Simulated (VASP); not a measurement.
# Cd15S16 (a cell with a defect) in VASP: further runs

Cd15S16 (a cell with a defect) is run at these levels: PBE; tasks: single point.

All numbers are computed with VASP 6.6.1; they aren't measurements. Logs are shortened: lines on timing, memory, paths and dates and some standing lists are left out, and cuts for length are marked.

### Step 1. The cell of the first run

The cell holds a defect, 31 atoms: a = 8.328 Å, b = 8.328 Å, c = 13.535 Å, α = 90.00°, β = 90.00°, γ = 120.00°.

### Step 2. Single point, PBE

Contents of INCAR:

```
SYSTEM = Cd15S16
PREC = Accurate ; ENCUT = 400
EDIFF = 1E-6 ; ISMEAR = -1
SIGMA = 0.01 ; LREAL = Auto
LASPH = .TRUE. ; NELM = 120
ALGO = Normal ; ISIF = 2
LWAVE = .FALSE. ; LCHARG = .TRUE.
GGA = PE ; LELF = .TRUE.
LVHAR = .TRUE. ; NELECT = 278.0
NBANDS = 159 ; GGA_COMPAT = .FALSE.
```

Contents of KPOINTS:

```
regular mesh
0
G
  1 1 1
  0 0 0
```

Contents of POSCAR:

```
Cd15S16
1.0
    8.3277842500     -0.0000000600      0.0000000000
   -4.1638920700      7.2120727400      0.0000000000
    0.0000000000      0.0000000000     13.5350132800
Cd S
15 16
Direct
    0.4904873476      0.2466153758      0.3328918788
    0.1711876495      0.3294513375      0.0057591373
    0.3458031310      0.1726689491      0.7291321993
    0.1259840109      0.3153587172      0.4958183536
    0.3251693750      0.6626003636      0.2451518097
    0.1703611417      0.8401398916      0.0052302128
    0.3226794484      0.6614162379      0.7455034429
    0.1250736075      0.8100894456      0.4954121478
    0.8750492596      0.1671192313      0.2481289771
    0.6492773347      0.3243339499      0.0076214923
    0.8155657243      0.1703126262      0.7519937949
    0.8744261618      0.7081291657      0.2475269828
    0.6610232304      0.8305764869     -0.0033061659
    0.8150554760      0.6450631069      0.7517820478
    0.6555522933      0.8281497226      0.4938200548
    0.3262813587      0.1629090640      0.4885956787
    0.2050738552      0.3308898979      0.1890116358
    0.3332289828      0.1660573961      0.9222369230
    0.1509870142      0.3267193904      0.6853097820
    0.3089240107      0.6546719908      0.4317594582
    0.2039154762      0.8726693752      0.1882943110
    0.3263204377      0.6626860532      0.9327659854
    0.1504698470      0.8238401391      0.6849875067
    0.8015960938      0.1553220674      0.4259463867
    0.7088144542      0.3544623210      0.1931019162
    0.8321803387      0.1698258038      0.9399416710
    0.6740660592      0.3368410342      0.6660443410
    0.8003606317      0.6461019205      0.4253676654
    0.6681201932      0.8347504604      0.1799718958
    0.8312519710      0.6617393116      0.9396920222
    0.6582785528      0.8293134658      0.6841707362
```

Potentials or basis: VASP PAW PBE potentials, release 64 (Cd, S).

Command:

```sh
$ cat potpaw_PBE.64/Cd/POTCAR potpaw_PBE.64/S/POTCAR > POTCAR
$ mpirun -np 1 vasp_gam > vasp.out
```

OUTCAR:

```text
SYSTEM = Cd15S16
   PREC = Accurate
   ENCUT = 400
   EDIFF = 1E-6
   ISMEAR = -1
   LREAL = Auto
   LASPH = .TRUE.
   NELM = 120
   ISIF = 2
   GGA = PE
   NELECT = 278.0

 ion  position               nearest neighbor table
   1  0.490  0.247  0.333-  16 2.42  25 2.46  28 3.27  12 3.75   9 3.76
   2  0.171  0.329  0.006-  17 2.50  22 2.60  26 2.60  18 2.61
   3  0.346  0.173  0.729-  27 2.52  19 2.59  23 2.59  18 2.62  16 3.26
   4  0.126  0.315  0.496-  24 2.52  16 2.55  19 2.57  20 2.60
   5  0.325  0.663  0.245-  20 2.53  21 2.54  17 2.54  29 2.63
   6  0.170  0.840  0.005-  21 2.49  22 2.60  30 2.60  18 2.61
   7  0.323  0.661  0.746-  22 2.53  19 2.55  23 2.55  31 2.56
   8  0.125  0.810  0.495-  28 2.53  16 2.55  23 2.57  20 2.60
   9  0.875  0.167  0.248-  24 2.47  17 2.51  29 2.59  25 2.66   1 3.76
  10  0.649  0.324  0.008-  25 2.55  18 2.56  26 2.60  30 2.60
  11  0.816  0.170  0.752-  27 2.51  26 2.55  19 2.58  31 2.63
  12  0.874  0.708  0.248-  28 2.47  21 2.51  29 2.59  25 2.66   1 3.75
  13  0.661  0.831  0.997-  29 2.48  30 2.56  22 2.56  26 2.56
  14  0.815  0.645  0.752-  27 2.51  30 2.55  23 2.58  31 2.63
  15  0.656  0.828  0.494-  24 2.54  28 2.54  31 2.58  20 2.64
  16  0.326  0.163  0.489-   1 2.42   4 2.55   8 2.55   3 3.26
  17  0.205  0.331  0.189-   2 2.50   9 2.51   5 2.54
  18  0.333  0.166  0.922-  10 2.56   2 2.61   6 2.61   3 2.62
  19  0.151  0.327  0.685-   7 2.55   4 2.57  11 2.58   3 2.59
  20  0.309  0.655  0.432-   5 2.53   8 2.60   4 2.60  15 2.64
  21  0.204  0.873  0.188-   6 2.49  12 2.51   5 2.54
  22  0.326  0.663  0.933-   7 2.53  13 2.56   6 2.60   2 2.60
  23  0.150  0.824  0.685-   7 2.55   8 2.57  14 2.58   3 2.59
  24  0.802  0.155  0.426-   9 2.47   4 2.52  15 2.54
  25  0.709  0.354  0.193-   1 2.46  10 2.55  12 2.66   9 2.66
  26  0.832  0.170  0.940-  11 2.55  13 2.56  10 2.60   2 2.60
  27  0.674  0.337  0.666-  11 2.51  14 2.51   3 2.52
  28  0.800  0.646  0.425-  12 2.47   8 2.53  15 2.54   1 3.27
  29  0.668  0.835  0.180-  13 2.48  12 2.59   9 2.59   5 2.63
  30  0.831  0.662  0.940-  14 2.55  13 2.56   6 2.60  10 2.60
  31  0.658  0.829  0.684-   7 2.56  15 2.58  14 2.63  11 2.63

  LATTYP: Found a hexagonal cell.
 ALAT       =     8.3277842500
 C/A-ratio  =     1.6252838539

  Lattice vectors:

 A1 = (   8.3277842500,  -0.0000000600,   0.0000000000)
 A2 = (  -4.1638920700,   7.2120727400,   0.0000000000)
 A3 = (   0.0000000000,   0.0000000000,  13.5350132800)

Analysis of symmetry for initial positions (statically):
=====================================================================
 Subroutine PRICEL returns:
 Original cell was already a primitive cell.

 Routine SETGRP: Setting up the symmetry group for a
 hexagonal supercell.

 Subroutine GETGRP returns: Found  1 space group operations
 (whereof  1 operations were pure point group operations)
 out of a pool of 24 trial point group operations.

The static configuration has the point symmetry C_1 .

Analysis of symmetry for dynamics (positions and initial velocities):
=====================================================================
 Subroutine PRICEL returns:
 Original cell was already a primitive cell.

 Routine SETGRP: Setting up the symmetry group for a
 hexagonal supercell.

 Subroutine GETGRP returns: Found  1 space group operations
 (whereof  1 operations were pure point group operations)
 out of a pool of 24 trial point group operations.

The dynamic configuration has the point symmetry C_1 .

 Subroutine INISYM returns: Found  1 space group operations
 (whereof  1 operations are pure point group operations),
 and found     1 'primitive' translations

----------------------------------------------------------------------------------------

                                     Primitive cell

  volume of cell :     812.9208

  direct lattice vectors                    reciprocal lattice vectors
     8.327784250 -0.000000060  0.000000000     0.120079961  0.069328196  0.000000000
    -4.163892070  7.212072740  0.000000000     0.000000001  0.138656395  0.000000000
     0.000000000  0.000000000 13.535013280     0.000000000  0.000000000  0.073882454

  length of vectors
     8.327784250  8.327784242 13.535013280     0.138656395  0.138656395  0.073882454

  position of ions in fractional coordinates (direct lattice)
     0.490487348  0.246615376  0.332891879
     0.171187649  0.329451337  0.005759137
     0.345803131  0.172668949  0.729132199
     0.125984011  0.315358717  0.495818354
     0.325169375  0.662600364  0.245151810
     0.170361142  0.840139892  0.005230213
[... 23 lines left out ...]
     0.831251971  0.661739312  0.939692022
     0.658278553  0.829313466  0.684170736

  ion indices of the primitive-cell ions
   primitive index   ion index
                 1           1
                 2           2
                 3           3
                 4           4
                 5           5
                 6           6
[... 23 lines left out ...]
                30          30
                31          31

----------------------------------------------------------------------------------------

 KPOINTS: regular mesh

Automatic generation of k-mesh.
 Grid dimensions read from file:
 generate k-points for:    1    1    1

 Generating k-lattice:

  Cartesian coordinates                     Fractional coordinates (reciprocal lattice)
     0.120079961  0.069328196  0.000000000     1.000000000  0.000000000  0.000000000
     0.000000001  0.138656395  0.000000000     0.000000000  1.000000000  0.000000000
     0.000000000  0.000000000  0.073882454     0.000000000  0.000000000  1.000000000

  Length of vectors
     0.138656395  0.138656395  0.073882454

  Shift w.r.t. Gamma in fractional coordinates (k-lattice)
     0.000000000  0.000000000  0.000000000

 Subroutine IBZKPT returns following result:
 ===========================================

 Found      1 irreducible k-points:

 Following reciprocal coordinates:
            Coordinates               Weight
  0.000000  0.000000  0.000000      1.000000
   k-points           NKPTS =      1   k-points in BZ     NKDIM =      1   number of bands    NBANDS=    159
   number of dos      NEDOS =    301   number of ions     NIONS =     31
   total plane-waves  NPLWV = 262440
   dimension x,y,z NGX =    54 NGY =   54 NGZ =   90
   dimension x,y,z NGXF=   108 NGYF=  108 NGZF=  180
   ions per type =              15  16
   NGX,Y,Z   is equivalent  to a cutoff of  10.78, 10.78, 11.05 a.u.
   NGXF,Y,Z  is equivalent  to a cutoff of  21.56, 21.56, 22.11 a.u.
 SYSTEM =  Cd15S16
   PREC   = accura    normal or accurate (medium, high low for compatibility)
   ISTART =      0    job   : 0-new  1-cont  2-samecut
   ICHARG =      2    charge: 1-file 2-atom 10-const
   ISPIN  =      1    spin polarized calculation?
   LNONCOLLINEAR =      F non collinear calculations
   LSORBIT =      F    spin-orbit coupling
   LASPH  =      T    aspherical Exc in radial PAW
   ENCUT  =  400.0 eV  29.40 Ry    5.42 a.u.  13.58 13.58 22.07*2*pi/ulx,y,z
   NELM   =    120;   NELMIN=  2; NELMDL= -5     # of ELM steps
   EDIFF  = 0.1E-05   stopping-criterion for ELM
   LREAL  =      T    real-space projection
   EDIFFG = 0.1E-04   stopping-criterion for IOM
   NSW    =      0    number of steps for IOM
   IBRION =     -1    ionic relax: 0-MD 1-quasi-New 2-CG
   NFREE  =      0    steps in history (QN), initial steepest desc. (CG)
   ISIF   =      2    stress and relaxation
   ISYM   =      2    0-nonsym 1-usesym 2-fastsym
   POTIM  = 0.5000    time-step for ionic-motion
   TEBEG  =    0.0;   TEEND  =   0.0 temperature during run
   PSTRESS=    0.0 pullay stress
   NELECT =     278.0000    total number of electrons
   NUPDOWN=      -1.0000    fix difference up-down
   EMIN   =  10.00;   EMAX   =-10.00  energy-range for DOS
   EFERMI =   0.00;   METHOD = LEGACY
   ISMEAR =    -1;   SIGMA  =   0.01  broadening in eV -4-tet -1-fermi 0-gaus
   EFERMI_NEDOS =   21; number of points for ismear=-14 and -15
   IALGO  =     38    algorithm
   IMIX   =      4    mixing-type and parameters
     AMIX     =   0.40;   BMIX     =  1.00
     AMIX_MAG =   1.60;   BMIX_MAG =  1.00
  volume/ion in A,a.u.               =      26.22       176.96
  Fermi-wavevector in a.u.,A,eV,Ry     =   1.144828  2.163412 17.832228  1.310632
  Thomas-Fermi vector in A             =   2.281519
   LORBIT       =      0    0 simple, 1 ext, 2 COOP (PROOUT), +10 PAW based schemes
   GGA     = PE    functional components
   LHFCALC =     F    Hartree Fock is set to
   AEXX    =    0.0000 exact exchange contribution
   IVDW    =     0    specifies the selected vdW correction
   LEPSILON=     F    determine dielectric tensor
   LRPA    =     F    only Hartree local field effects (RPA)
 non-spin polarized calculation
  energy-cutoff  :      400.00
  volume of cell :      812.92
 maximum number of plane-waves:      7370
 NGX is ok and might be reduce to    54
   NGX = 27   NGY = 27   NGZ = 45

 number of electron     278.0000005 magnetization

 Free energy of the ion-electron system (eV)
  ---------------------------------------------------
  ext. energy  EPLUGINS =         0.00000000
  ---------------------------------------------------
  free energy    TOTEN  =       -84.43526219 eV

  energy without entropy =      -84.43526219  energy(sigma->0) =      -84.43526219

 E-fermi :   1.5206     XC(G=0):  -8.8942

 val. band max:        1.2262949279   @ k =   0.0000   0.0000   0.0000
 cond. band min:       2.2023113700   @ k =   0.0000   0.0000   0.0000
 fundamental gap:      0.9760164421
 Fermi energy:         1.5206091120

 k-point     1 :       0.0000    0.0000    0.0000
  band No.  band energies     occupation
      1     -11.1369      2.00000
      2     -10.9623      2.00000
      3     -10.8071      2.00000
      4     -10.7677      2.00000
      5     -10.7658      2.00000
      6     -10.7213      2.00000
[... 143 lines left out ...]
    150       4.5594      0.00000
    151       4.6745      0.00000
 [bands above 151 left out]

------------------------ aborting loop because EDIFF is reached ----------------------------------------

  FORCE on cell =-STRESS in cart. coord.  units (eV):
  Direction    XX          YY          ZZ          XY          YZ          ZX
  --------------------------------------------------------------------------------------
  -------------------------------------------------------------------------------------
  Total       25.4309550     26.8659759     13.3865945     -1.2513184     -0.6614171     -1.2023295
  in kB       50.1216089     52.9498770     26.3835021     -2.4662107     -1.3035801     -2.3696588
  external PRESSURE =      43.1516627 kB  Pullay stress =       0.0000000 kB

 VOLUME and BASIS-vectors are now :
 -----------------------------------------------------------------------------
  energy-cutoff  :      400.00
  volume of cell :      812.92
      direct lattice vectors                 reciprocal lattice vectors
     8.327784250 -0.000000060  0.000000000     0.120079961  0.069328196  0.000000000
    -4.163892070  7.212072740  0.000000000     0.000000001  0.138656395  0.000000000
     0.000000000  0.000000000 13.535013280     0.000000000  0.000000000  0.073882454

 POSITION                                       TOTAL-FORCE (eV/Angst)
 -----------------------------------------------------------------------------------
      3.05779      1.77861      4.50570        -0.010818     -0.006790     -0.009024
      0.05381      2.37603      0.07795        -0.002789     -0.000574     -0.003335
      2.16080      1.24530      9.86881         0.001748     -0.000032      0.008369
     -0.26395      2.27439      6.71091        -0.003815     -0.000431     -0.011408
     -0.05106      4.77872      3.31813        -0.005667     -0.004499     -0.006229
     -2.07952      6.05915      0.07079        -0.002823     -0.000255     -0.004386
[... 23 lines left out ...]
      4.16708      4.77251     12.71874         0.008166     -0.000808      0.001408
      2.02883      5.98107      9.26026         0.006061      0.003432      0.002897
 -----------------------------------------------------------------------------------
    total drift:                               -0.000099      0.001684     -0.008983

  FREE ENERGIE OF THE ION-ELECTRON SYSTEM (eV)
  ---------------------------------------------------
  free  energy   TOTEN  =       -84.4352621901 eV

  energy  without entropy=      -84.4352621901  energy(sigma->0) =      -84.43526219
```

It took 4.8 min on 1 thread of Intel Xeon 8481C, shared host; peak memory 0.54 GiB.

What came out:

* Free energy: -84.4353 eV
* Largest force: 0.052 eV/Å

Forces in eV/Å, atoms in the order of the input:
```
Cd  -0.011 -0.007 -0.009
Cd  -0.003 -0.001 -0.003
Cd   0.002  0.000  0.008
Cd  -0.004  0.000 -0.011
Cd  -0.006 -0.004 -0.006
Cd  -0.003  0.000 -0.004
Cd   0.002  0.002 -0.004
Cd  -0.005 -0.003 -0.011
Cd   0.009 -0.004 -0.011
Cd  -0.005 -0.002 -0.001
Cd  -0.003 -0.006  0.002
Cd   0.001  0.008 -0.007
Cd  -0.001 -0.001 -0.009
Cd  -0.006  0.001  0.002
Cd   0.000 -0.001  0.000
S    0.017  0.009  0.043
S    0.035 -0.014  0.014
S   -0.006 -0.003 -0.017
S    0.003 -0.007  0.002
S    0.004  0.001  0.014
S    0.007  0.041  0.017
S   -0.004 -0.003  0.002
S   -0.004  0.006  0.002
S   -0.042  0.019  0.024
S    0.012  0.007 -0.022
S    0.004  0.007  0.001
S   -0.002 -0.001 -0.051
S   -0.002 -0.044  0.025
S   -0.003 -0.002  0.008
S    0.008 -0.001  0.001
S    0.006  0.003  0.003
```

Levels at points of the mesh, in eV from the Fermi level:
```csv
k point,band 135,band 136,band 137,band 138,band 139,band 140,band 141,band 142,band 143,band 144
"(0.00, 0.00, 0.00)",-0.66,-0.61,-0.50,-0.36,-0.29,0.68,2.18,2.41,2.47,2.57
```

Caveat: the k points lie up to 0.87 Å⁻¹ apart, too coarse for converged energies, forces and pressures; the cell carries a net charge on a neutralising background, which shifts energy and pressure; the cell is charged against a uniform background, so pressure and absolute levels hang on convention.

(Part 1 of 2 ends here.)
